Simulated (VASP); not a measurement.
# LaS (Fm-3m) in VASP: notebook

Runs on LaS. Level: LDA. Tasks: single point.

Everything below comes from runs of VASP 6.6.1. Logs are shortened: lines on timing, memory, paths and dates and some standing lists are left out, and cuts for length are marked.

## (1) The cell of the first run

Symmetry: Fm-3m, No. 225, cubic system. The conventional cell has a = 5.393 Å, b = 5.393 Å, c = 5.393 Å, α = 90.00°, β = 90.00°, γ = 90.00°. La (site symmetry m-3m) has 6 S at 2.70 Å within 3.6 Å. Within 3.6 Å of S (site symmetry m-3m) lie 6 La at 2.70 Å.

## (2) Single point, LDA

The input, INCAR:

```
SYSTEM = LaS
PREC = Accurate
ENCUT = 500
EDIFF = 1E-6
ISMEAR = 0
SIGMA = 0.05
LREAL = .False.
LASPH = .True.
NELM = 200
ALGO = Normal
ISIF = 2
LWAVE = .False.
LCHARG = .False.
GGA = CA
NBANDS = 16
GGA_COMPAT = .False.
LMAXMIX = 6
```

The input, KPOINTS:

```
regular mesh
0
Gamma
  14 14 14
  0 0 0
```

The input, POSCAR:

```
LaS
1.0
    0.0000000000      2.6962956677      2.6962956677
    2.6962956677      0.0000000000      2.6962956677
    2.6962956677      2.6962956677      0.0000000000
La S
1 1
Direct
    0.0000000000      0.0000000000      0.0000000000
    0.5000000000      0.5000000000      0.5000000000
```

Potentials or basis: VASP PAW LDA potentials, release 64 (La, S).

Command:

```bash
$ cat potpaw_LDA.64/La/POTCAR potpaw_LDA.64/S/POTCAR > POTCAR
$ mpirun -np 1 vasp_std > vasp.out
```

OUTCAR:

```text
SYSTEM = LaS
   PREC = Accurate
   ENCUT = 500
   EDIFF = 1E-6
   ISMEAR = 0
   LREAL = .False.
   LASPH = .True.
   NELM = 200
   ISIF = 2
   GGA = CA

 ion  position               nearest neighbor table
   1  0.000  0.000  0.000-   2 2.70   2 2.70   2 2.70   2 2.70   2 2.70   2 2.70
   2  0.500  0.500  0.500-   1 2.70   1 2.70   1 2.70   1 2.70   1 2.70   1 2.70

  LATTYP: Found a face centered cubic cell.
 ALAT       =     5.3925913354

  Lattice vectors:

 A1 = (   0.0000000000,   2.6962956677,   2.6962956677)
 A2 = (   2.6962956677,   0.0000000000,   2.6962956677)
 A3 = (   2.6962956677,   2.6962956677,   0.0000000000)

Analysis of symmetry for initial positions (statically):
=====================================================================
 Subroutine PRICEL returns:
 Original cell was already a primitive cell.

 Routine SETGRP: Setting up the symmetry group for a
 face centered cubic supercell.

 Subroutine GETGRP returns: Found 48 space group operations
 (whereof 48 operations were pure point group operations)
 out of a pool of 48 trial point group operations.

The static configuration has the point symmetry O_h .

Analysis of symmetry for dynamics (positions and initial velocities):
=====================================================================
 Subroutine PRICEL returns:
 Original cell was already a primitive cell.

 Routine SETGRP: Setting up the symmetry group for a
 face centered cubic supercell.

 Subroutine GETGRP returns: Found 48 space group operations
 (whereof 48 operations were pure point group operations)
 out of a pool of 48 trial point group operations.

The dynamic configuration has the point symmetry O_h .

 Subroutine INISYM returns: Found 48 space group operations
 (whereof 48 operations are pure point group operations),
 and found     1 'primitive' translations

----------------------------------------------------------------------------------------

                                     Primitive cell

  volume of cell :      39.2042

  direct lattice vectors                    reciprocal lattice vectors
     0.000000000  2.696295668  2.696295668    -0.185439604  0.185439604  0.185439604
     2.696295668  0.000000000  2.696295668     0.185439604 -0.185439604  0.185439604
     2.696295668  2.696295668  0.000000000     0.185439604  0.185439604 -0.185439604

  length of vectors
     3.813137901  3.813137901  3.813137901     0.321190815  0.321190815  0.321190815

  position of ions in fractional coordinates (direct lattice)
     0.000000000  0.000000000  0.000000000
     0.500000000  0.500000000  0.500000000

  ion indices of the primitive-cell ions
   primitive index   ion index
                 1           1
                 2           2

----------------------------------------------------------------------------------------

 KPOINTS: regular mesh

Automatic generation of k-mesh.
 Grid dimensions read from file:
 generate k-points for:   14   14   14

 Generating k-lattice:

  Cartesian coordinates                     Fractional coordinates (reciprocal lattice)
    -0.013245686  0.013245686  0.013245686     0.071428571  0.000000000  0.000000000
     0.013245686 -0.013245686  0.013245686     0.000000000  0.071428571  0.000000000
     0.013245686  0.013245686 -0.013245686     0.000000000  0.000000000  0.071428571

  Length of vectors
     0.022942201  0.022942201  0.022942201

  Shift w.r.t. Gamma in fractional coordinates (k-lattice)
     0.000000000  0.000000000  0.000000000

 Subroutine IBZKPT returns following result:
 ===========================================

 Found    104 irreducible k-points:

 Following reciprocal coordinates:
            Coordinates               Weight
  0.000000  0.000000  0.000000      1.000000
  0.071429  0.000000  0.000000      8.000000
  0.142857  0.000000  0.000000      8.000000
  0.214286  0.000000  0.000000      8.000000
  0.285714  0.000000  0.000000      8.000000
  0.357143  0.000000  0.000000      8.000000
[... 16 lines left out ...]
  0.214286  0.142857  0.000000     24.000000
  0.285714  0.142857  0.000000     24.000000
 [... further k-points ...]
   k-points           NKPTS =    104   k-points in BZ     NKDIM =    104   number of bands    NBANDS=     16
   number of dos      NEDOS =    301   number of ions     NIONS =      2
   total plane-waves  NPLWV =  21952
   dimension x,y,z NGX =    28 NGY =   28 NGZ =   28
   dimension x,y,z NGXF=    56 NGYF=   56 NGZF=   56
   ions per type =               1   1
   NGX,Y,Z   is equivalent  to a cutoff of  12.21, 12.21, 12.21 a.u.
   NGXF,Y,Z  is equivalent  to a cutoff of  24.41, 24.41, 24.41 a.u.
 SYSTEM =  LaS
   PREC   = accura    normal or accurate (medium, high low for compatibility)
   ISTART =      0    job   : 0-new  1-cont  2-samecut
   ICHARG =      2    charge: 1-file 2-atom 10-const
   ISPIN  =      1    spin polarized calculation?
   LNONCOLLINEAR =      F non collinear calculations
   LSORBIT =      F    spin-orbit coupling
   LASPH  =      T    aspherical Exc in radial PAW
   ENCUT  =  500.0 eV  36.75 Ry    6.06 a.u.   6.95  6.95  6.95*2*pi/ulx,y,z
   NELM   =    200;   NELMIN=  2; NELMDL= -5     # of ELM steps
   EDIFF  = 0.1E-05   stopping-criterion for ELM
   LREAL  =      F    real-space projection
   EDIFFG = 0.1E-04   stopping-criterion for IOM
   NSW    =      0    number of steps for IOM
   IBRION =     -1    ionic relax: 0-MD 1-quasi-New 2-CG
   NFREE  =      0    steps in history (QN), initial steepest desc. (CG)
   ISIF   =      2    stress and relaxation
   ISYM   =      2    0-nonsym 1-usesym 2-fastsym
   POTIM  = 0.5000    time-step for ionic-motion
   TEBEG  =    0.0;   TEEND  =   0.0 temperature during run
   PSTRESS=    0.0 pullay stress
   NELECT =      17.0000    total number of electrons
   NUPDOWN=      -1.0000    fix difference up-down
   EMIN   =  10.00;   EMAX   =-10.00  energy-range for DOS
   EFERMI =   0.00;   METHOD = LEGACY
   ISMEAR =     0;   SIGMA  =   0.05  broadening in eV -4-tet -1-fermi 0-gaus
   EFERMI_NEDOS =   21; number of points for ismear=-14 and -15
   IALGO  =     38    algorithm
   IMIX   =      4    mixing-type and parameters
     AMIX     =   0.40;   BMIX     =  1.00
     AMIX_MAG =   1.60;   BMIX_MAG =  1.00
  volume/ion in A,a.u.               =      19.60       132.28
  Fermi-wavevector in a.u.,A,eV,Ry     =   1.239121  2.341599 20.890660  1.535420
  Thomas-Fermi vector in A             =   2.373617
   LORBIT       =      0    0 simple, 1 ext, 2 COOP (PROOUT), +10 PAW based schemes
   GGA     = CA    functional components
   LHFCALC =     F    Hartree Fock is set to
   AEXX    =    0.0000 exact exchange contribution
   IVDW    =     0    specifies the selected vdW correction
   LEPSILON=     F    determine dielectric tensor
   LRPA    =     F    only Hartree local field effects (RPA)
 non-spin polarized calculation
 Gauss-broadening in eV      SIGMA  =   0.05
  energy-cutoff  :      500.00
  volume of cell :       39.20
 maximum number of plane-waves:      1010
   NGX = 13   NGY = 13   NGZ = 13

 number of electron      17.0000000 magnetization

 Free energy of the ion-electron system (eV)
  ---------------------------------------------------
  ext. energy  EPLUGINS =         0.00000000
  ---------------------------------------------------
  free energy    TOTEN  =       -14.12832664 eV

  energy without entropy =      -14.12673286  energy(sigma->0) =      -14.12752975

 E-fermi :  11.2476     XC(G=0): -11.4429

 val. band max:       11.2312210279   @ k =   0.5000   0.2143   0.0000
 cond. band min:      11.2541637739   @ k =  -0.0714   0.0714   0.0000
 fundamental gap:      0.0229427460
 Fermi energy:        11.2476469422

 k-point     1 :       0.0000    0.0000    0.0000
  band No.  band energies     occupation
      1     -20.8374      2.00000
      2      -4.2123      2.00000
      3      -4.2123      2.00000
      4      -4.2123      2.00000
      5      -2.6600      2.00000
      6       8.2101      2.00000
[... 8 lines left out ...]
     15      14.5241      0.00000
     16      14.5241      0.00000

 k-point     2 :       0.0714    0.0000    0.0000
  band No.  band energies     occupation
      1     -20.8254      2.00000
      2      -4.5248      2.00000
      3      -4.2180      2.00000
      4      -4.2180      2.00000
      5      -2.3417      2.00000
      6       7.9937      2.00000
[... 8 lines left out ...]
     15      14.5262      0.00000
     16      14.5412      0.00000

 k-point     3 :       0.1429    0.0000    0.0000
  band No.  band energies     occupation
      1     -20.7914      2.00000
      2      -5.1142      2.00000
      3      -4.2339      2.00000
      4      -4.2339      2.00000
      5      -1.7345      2.00000
      6       7.4543      2.00000
[... 8 lines left out ...]
     15      14.5294      0.00000
     16      14.5958      0.00000

 k-point     4 :       0.2143    0.0000    0.0000
  band No.  band energies     occupation
      1     -20.7417      2.00000
      2      -5.7119      2.00000
      3      -4.2564      2.00000
      4      -4.2564      2.00000
      5      -1.1064      2.00000
      6       6.7868      2.00000
[... 8 lines left out ...]
     15      14.5350      0.00000
     16      14.6976      0.00000
[... 324 lines left out ...]
 k-point    22 :       0.1429    0.1429    0.0000
  band No.  band energies     occupation
      1     -20.7765      2.00000
      2      -5.1113      2.00000
      3      -4.3421      2.00000
      4      -4.3421      2.00000
      5      -1.6219      2.00000
      6       6.6270      2.00000
[... 8 lines left out ...]
     15      14.5351      0.00000
     16      14.6191      0.00000

 k-point    23 :       0.2143    0.1429    0.0000
  band No.  band energies     occupation
      1     -20.7398      2.00000
      2      -5.4656      2.00000
      3      -4.3986      2.00000
      4      -4.3745      2.00000
      5      -1.3088      2.00000
      6       6.2604      2.00000
[... 8 lines left out ...]
     15      14.5315      0.00000
     16      14.6836      0.00000

 k-point    24 :       0.2857    0.1429    0.0000
  band No.  band energies     occupation
      1     -20.6913      2.00000
      2      -5.8933      2.00000
      3      -4.4419      2.00000
      4      -4.3983      2.00000
      5      -0.9781      2.00000
      6       6.0245      2.00000
[... 8 lines left out ...]
     15      14.5176      0.00000
     16      14.7739      0.00000

 [... further k-points ...]
[... 5 lines left out ...]
  --------------------------------------------------------------------------------------
  -------------------------------------------------------------------------------------
  Total        7.3085441      7.3085441      7.3085441      0.0000000      0.0000000      0.0000000
  in kB      298.6819095    298.6819095    298.6819095      0.0000000      0.0000000      0.0000000
  external PRESSURE =     298.6819095 kB  Pullay stress =       0.0000000 kB

 VOLUME and BASIS-vectors are now :
 -----------------------------------------------------------------------------
  energy-cutoff  :      500.00
  volume of cell :       39.20
      direct lattice vectors                 reciprocal lattice vectors
     0.000000000  2.696295668  2.696295668    -0.185439604  0.185439604  0.185439604
     2.696295668  0.000000000  2.696295668     0.185439604 -0.185439604  0.185439604
     2.696295668  2.696295668  0.000000000     0.185439604  0.185439604 -0.185439604

 POSITION                                       TOTAL-FORCE (eV/Angst)
 -----------------------------------------------------------------------------------
      0.00000      0.00000      0.00000         0.000000     -0.000000     -0.000000
      2.69630      2.69630      2.69630        -0.000000      0.000000      0.000000
 -----------------------------------------------------------------------------------
    total drift:                                0.000000      0.000000      0.000000

  FREE ENERGIE OF THE ION-ELECTRON SYSTEM (eV)
  ---------------------------------------------------
  free  energy   TOTEN  =       -14.1283266438 eV

  energy  without entropy=      -14.1267328578  energy(sigma->0) =      -14.12752975
```

Run time: 48 s. Hardware: 1 thread of Intel Xeon (Emerald Rapids), shared host; peak memory 0.21 GiB.

What came out:

```yaml
Free_energy: -14.1283 eV
Pressure: 29.9 GPa
Band_gap_on_the_k_mesh: zero (an odd number of electrons rules out a gap without spin polarisation)
```

Caveat: the cell stands under pressure; spin-orbit coupling is left out, which moves the levels of the heavy elements; an odd number of electrons without spin polarisation forces a metal; a magnetic or distorted state may lie lower.

## (3) Single point, LDA

This run uses another cell than the first one, of 21.26 Å³/atom.

The input, INCAR:

```
SYSTEM = LaS
  ALGO = Normal
  EDIFF = 1E-6
  ENCUT = 500
  GGA_COMPAT = .False.
  ISIF = 2
  ISMEAR = 0
  LASPH = .True.
  LCHARG = .False.
  LMAXMIX = 6
  LREAL = .False.
  LWAVE = .False.
  NBANDS = 16
  NELM = 200
  PREC = Accurate
  SIGMA = 0.05
```

The input, KPOINTS:

```
k-points
0
Gamma
  12 12 12
  0 0 0
```

The input, POSCAR:

```
LaS
1.0
    0.0000000000      2.7702002169      2.7702002169
    2.7702002169      0.0000000000      2.7702002169
    2.7702002169      2.7702002169      0.0000000000
La S
1 1
Direct
    0.0000000000      0.0000000000      0.0000000000
    0.5000000000      0.5000000000      0.5000000000
```

Potentials or basis: VASP PAW LDA potentials, release 64 (La, S).

Command:

```bash
$ cat potpaw_LDA.64/La/POTCAR potpaw_LDA.64/S/POTCAR > POTCAR
$ mpirun -np 1 vasp_std > vasp.out
```

Run time: 34 s. Hardware: 1 thread of Intel Xeon 8481C, shared host; peak memory 0.2 GiB.

It converged, with:

```
Free energy            : -14.5880 eV
Pressure               : 14.9 GPa
Band gap on the k mesh : zero (an odd number of electrons rules out a gap without spin polarisation)
```

Levels at points of the mesh, in eV from the Fermi level:
```csv
k point,band 6,band 7,band 8,band 9,band 10,band 11
"(0.00, 0.00, 0.00)",-3.13,-3.13,-3.13,0.16,0.16,0.16
"(0.50, 0.00, 0.00)",-6.05,-5.04,-5.04,1.49,1.97,1.97
"(0.50, 0.50, 0.00)",-2.97,-2.93,-2.93,-2.29,2.27,2.28
```

Caveat: the cell stands under pressure; spin-orbit coupling is left out, which moves the levels of the heavy elements; an odd number of electrons without spin polarisation forces a metal; a magnetic or distorted state may lie lower.

The gap in the log of VASP goes by the Fermi energy; the results here count the filled bands.